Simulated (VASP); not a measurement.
# SnTe (R-3m) in VASP: settings compared

SnTe is run at these levels: PBE, r2SCAN; tasks: single point.

All numbers are computed with VASP 6.6.1; they aren't measurements. Logs are shortened: lines on timing, memory, paths and dates and some standing lists are left out, and cuts for length are marked.

### 1 The cell of the first run

The structure is trigonal, space group R-3m (No. 166). The conventional cell has a = 4.271 Å, b = 4.271 Å, c = 11.640 Å, α = 90.00°, β = 90.00°, γ = 120.00°. Sn (site symmetry -3m) has 6 Te at 3.14 Å within 4.1 Å. Within 4.1 Å of Te (site symmetry -3m) lie 6 Sn at 3.14 Å.

### 2 Single point, PBE (epitaxial 111 strain -5.3%)

INCAR

```
SYSTEM = SnTe
PREC = Accurate
ENCUT = 500
EDIFF = 1E-6
ISMEAR = -1
SIGMA = 0.02
LREAL = .False.
LASPH = .True.
NELM = 120
ALGO = Normal
ISIF = 2
LWAVE = .False.
LCHARG = .False.
GGA = PE
NBANDS = 17
GGA_COMPAT = .False.
```

KPOINTS

```
Automatic mesh
0
Gamma
  8 8 8
  0 0 0
```

POSCAR

```
SnTe
1.0
    0.2268171159      3.2467940156      3.2467940156
    3.2467940156      0.2268171159      3.2467940156
    3.2467940156      3.2467940156      0.2268171159
Sn Te
1 1
Direct
    0.0000000000      0.0000000000      0.0000000000
    0.5000000000      0.5000000000      0.5000000000
```

Potentials or basis: VASP PAW PBE potentials, release 64 (Sn_d, Te).

Run with:

```bash
$ cat potpaw_PBE.64/Sn_d/POTCAR potpaw_PBE.64/Te/POTCAR > POTCAR
$ mpirun -np 1 vasp_std > vasp.out
```

OUTCAR:

```text
SYSTEM = SnTe
   PREC = Accurate
   ENCUT = 500
   EDIFF = 1E-6
   ISMEAR = -1
   LREAL = .False.
   LASPH = .True.
   NELM = 120
   ISIF = 2
   GGA = PE

 ion  position               nearest neighbor table
   1  0.000  0.000  0.000-   2 3.14   2 3.14   2 3.14   2 3.14   2 3.14   2 3.14
   2  0.500  0.500  0.500-   1 3.14   1 3.14   1 3.14   1 3.14   1 3.14   1 3.14

  LATTYP: Found a trigonal (rhomboedric) cell.
 ALAT       =     4.5972588315
 COS(alpha) =     0.5684716523

  Lattice vectors:

 A1 = (   0.2268171159,   3.2467940156,   3.2467940156)
 A2 = (   3.2467940156,   0.2268171159,   3.2467940156)
 A3 = (   3.2467940156,   3.2467940156,   0.2268171159)

Analysis of symmetry for initial positions (statically):
=====================================================================
 Subroutine PRICEL returns:
 Original cell was already a primitive cell.

 Routine SETGRP: Setting up the symmetry group for a
 trigonal (rhombohedral) supercell.

 Subroutine GETGRP returns: Found 12 space group operations
 (whereof 12 operations were pure point group operations)
 out of a pool of 12 trial point group operations.

The static configuration has the point symmetry D_3d.

Analysis of symmetry for dynamics (positions and initial velocities):
=====================================================================
 Subroutine PRICEL returns:
 Original cell was already a primitive cell.

 Routine SETGRP: Setting up the symmetry group for a
 trigonal (rhombohedral) supercell.

 Subroutine GETGRP returns: Found 12 space group operations
 (whereof 12 operations were pure point group operations)
 out of a pool of 12 trial point group operations.

The dynamic configuration has the point symmetry D_3d.

 Subroutine INISYM returns: Found 12 space group operations
 (whereof 12 operations are pure point group operations),
 and found     1 'primitive' translations

----------------------------------------------------------------------------------------

                                     Primitive cell

  volume of cell :      61.2918

  direct lattice vectors                    reciprocal lattice vectors
     0.226817116  3.246794016  3.246794016    -0.171152056  0.159976304  0.159976304
     3.246794016  0.226817116  3.246794016     0.159976304 -0.171152056  0.159976304
[... 82 lines left out ...]
   LASPH  =      T    aspherical Exc in radial PAW
   ENCUT  =  500.0 eV  36.75 Ry    6.06 a.u.   8.38  8.38  8.38*2*pi/ulx,y,z
   NELM   =    120;   NELMIN=  2; NELMDL= -5     # of ELM steps
   EDIFF  = 0.1E-05   stopping-criterion for ELM
   LREAL  =      F    real-space projection
   EDIFFG = 0.1E-04   stopping-criterion for IOM
   NSW    =      0    number of steps for IOM
   IBRION =     -1    ionic relax: 0-MD 1-quasi-New 2-CG
   NFREE  =      0    steps in history (QN), initial steepest desc. (CG)
   ISIF   =      2    stress and relaxation
   ISYM   =      2    0-nonsym 1-usesym 2-fastsym
   POTIM  = 0.5000    time-step for ionic-motion
   TEBEG  =    0.0;   TEEND  =   0.0 temperature during run
   PSTRESS=    0.0 pullay stress
   NELECT =      20.0000    total number of electrons
   NUPDOWN=      -1.0000    fix difference up-down
   EMIN   =  10.00;   EMAX   =-10.00  energy-range for DOS
   EFERMI =   0.00;   METHOD = LEGACY
   ISMEAR =    -1;   SIGMA  =   0.02  broadening in eV -4-tet -1-fermi 0-gaus
   EFERMI_NEDOS =   21; number of points for ismear=-14 and -15
   IALGO  =     38    algorithm
   IMIX   =      4    mixing-type and parameters
     AMIX     =   0.40;   BMIX     =  1.00
     AMIX_MAG =   1.60;   BMIX_MAG =  1.00
  volume/ion in A,a.u.               =      30.65       206.81
  Fermi-wavevector in a.u.,A,eV,Ry     =   1.127069  2.129852 17.283278  1.270285
  Thomas-Fermi vector in A             =   2.263754
   LORBIT       =      0    0 simple, 1 ext, 2 COOP (PROOUT), +10 PAW based schemes
   GGA     = PE    functional components
   LHFCALC =     F    Hartree Fock is set to
   AEXX    =    0.0000 exact exchange contribution
   IVDW    =     0    specifies the selected vdW correction
   LEPSILON=     F    determine dielectric tensor
   LRPA    =     F    only Hartree local field effects (RPA)
 non-spin polarized calculation
  energy-cutoff  :      500.00
  volume of cell :       61.29
 maximum number of plane-waves:      1581
 NGX is ok and might be reduce to    36

 number of electron      20.0000006 magnetization

 Free energy of the ion-electron system (eV)
  ---------------------------------------------------
  ext. energy  EPLUGINS =         0.00000000
  ---------------------------------------------------
  free energy    TOTEN  =        -7.47586020 eV

  energy without entropy =       -7.47490463  energy(sigma->0) =       -7.47538241

 E-fermi :   7.1558     XC(G=0):  -9.5964

 val. band max:        7.1280144375   @ k =  -0.1250   0.5000   0.1250
 cond. band min:       7.1601631721   @ k =   0.5000   0.0000  -0.0000
 fundamental gap:      0.0321487346
 Fermi energy:         7.1558074514

 k-point     1 :       0.0000    0.0000    0.0000
  band No.  band energies     occupation
      1     -14.7166      2.00000
      2     -14.7166      2.00000
      3     -14.7090      2.00000
      4     -14.7072      2.00000
      5     -14.7072      2.00000
      6      -5.7284      2.00000
[... 457 lines left out ...]
      4     -14.7042      2.00000
      5     -14.7032      2.00000
      6      -4.9468      2.00000
[... 9 lines left out ...]
     16      14.0234      0.00000
     17      16.4527      0.00000

 [... further k-points ...]

------------------------ aborting loop because EDIFF is reached ----------------------------------------

  FORCE on cell =-STRESS in cart. coord.  units (eV):
  Direction    XX          YY          ZZ          XY          YZ          ZX
  --------------------------------------------------------------------------------------
  -------------------------------------------------------------------------------------
  Total        1.1129658      1.1129658      1.1129658     -0.3525773     -0.3525773     -0.3525773
  in kB       29.0930802     29.0930802     29.0930802     -9.2164189     -9.2164189     -9.2164189
  external PRESSURE =      29.0930802 kB  Pullay stress =       0.0000000 kB

 VOLUME and BASIS-vectors are now :
 -----------------------------------------------------------------------------
  energy-cutoff  :      500.00
  volume of cell :       61.29
      direct lattice vectors                 reciprocal lattice vectors
     0.226817116  3.246794016  3.246794016    -0.171152056  0.159976304  0.159976304
     3.246794016  0.226817116  3.246794016     0.159976304 -0.171152056  0.159976304
     3.246794016  3.246794016  0.226817116     0.159976304  0.159976304 -0.171152056

 POSITION                                       TOTAL-FORCE (eV/Angst)
 -----------------------------------------------------------------------------------
      0.00000      0.00000      0.00000         0.000000      0.000000      0.000000
      3.36020      3.36020      3.36020         0.000000     -0.000000     -0.000000
 -----------------------------------------------------------------------------------
    total drift:                               -0.000000      0.000000      0.000000

  FREE ENERGIE OF THE ION-ELECTRON SYSTEM (eV)
  ---------------------------------------------------
  free  energy   TOTEN  =        -7.4758601963 eV

  energy  without entropy=       -7.4749046283  energy(sigma->0) =       -7.47538241
```

It took 71 s on 1 thread of Intel Xeon 8481C, shared host; peak memory 0.24 GiB.

What came out:

* Free energy: -7.4759 eV
* Pressure: 2.9 GPa
* Band gap on the k mesh: zero (bands 10 and 11 overlap by 0.70 eV)

Caveat: the cell differs from its parent crystal (epitaxial 111 strain -5.3%); semilocal functionals underestimate gaps, and a narrow one can read as zero; spin-orbit coupling is left out, which moves the levels of the heavy elements.

### 3 Single point, r2SCAN (epitaxial 111 strain -5.3%)

POSCAR is that of step 2.

INCAR.step1

```
SYSTEM = SnTe
  ALGO = Normal
  EDIFF = 1E-5
  ENCUT = 550
  GGA = PE
  GGA_COMPAT = .False.
  ISMEAR = -1
  LASPH = .True.
  LCHARG = .False.
  LREAL = .False.
  LWAVE = .True.
  NBANDS = 17
  NELM = 120
  PREC = Accurate
  SIGMA = 0.02
```

INCAR.step2

```
SYSTEM = SnTe
  ALGO = Normal
  EDIFF = 1E-6
  ENCUT = 550
  GGA_COMPAT = .False.
  ISIF = 2
  ISMEAR = -1
  ISTART = 1
  LASPH = .True.
  LCHARG = .True.
  LELF = .True.
  LMIXTAU = .True.
  LREAL = .False.
  LVHAR = .True.
  LWAVE = .False.
  METAGGA = R2SCAN
  NBANDS = 17
  NELM = 120
  PREC = Accurate
  SIGMA = 0.02
```

KPOINTS

```
k-points
0
Gamma
  8 8 8
  0 0 0
```

Potentials or basis: VASP PAW PBE potentials, release 64 (Sn_d, Te).

Run with:

```bash
$ cat potpaw_PBE.64/Sn_d/POTCAR potpaw_PBE.64/Te/POTCAR > POTCAR
$ cp INCAR.step1 INCAR
$ mpirun -np 1 vasp_std > vasp.out
$ cp INCAR.step2 INCAR
$ mpirun -np 1 vasp_std > vasp.out
```

It took 3.5 min on 1 thread of Intel Xeon (Emerald Rapids), shared host; peak memory 0.26 GiB.

The run converged. Its results:

- Free energy: -50.6114 eV
- Pressure: 2.2 GPa
- Band gap on the k mesh: zero (bands 10 and 11 overlap by 0.91 eV)

Stress tensor (GPa, compression positive):
```
 2.18 -1.05 -1.05
-1.05  2.18 -1.05
-1.05 -1.05  2.18
```

Levels at points of the mesh, in eV from the Fermi level:
```
           k point  band 8  band 9  band 10  band 11  band 12  band 13
(0.00, 0.00, 0.00)   -3.17   -2.04    -2.04     3.51     3.51     3.91
(0.50, 0.00, 0.00)   -2.41   -1.96    -0.45     0.01     0.41     0.44
(0.50, 0.50, 0.00)   -6.01   -4.46    -3.70     2.42     5.05     5.27
(0.50, 0.50, 0.50)   -1.65   -1.65     0.89     0.89     0.89     0.90
```

Caveat: the cell differs from its parent crystal (epitaxial 111 strain -5.3%); the PAW data sets were made with another functional, which shifts forces and pressure a little; spin-orbit coupling is left out, which moves the levels of the heavy elements.

The gap in the log of VASP goes by the Fermi energy; the results here count the filled bands.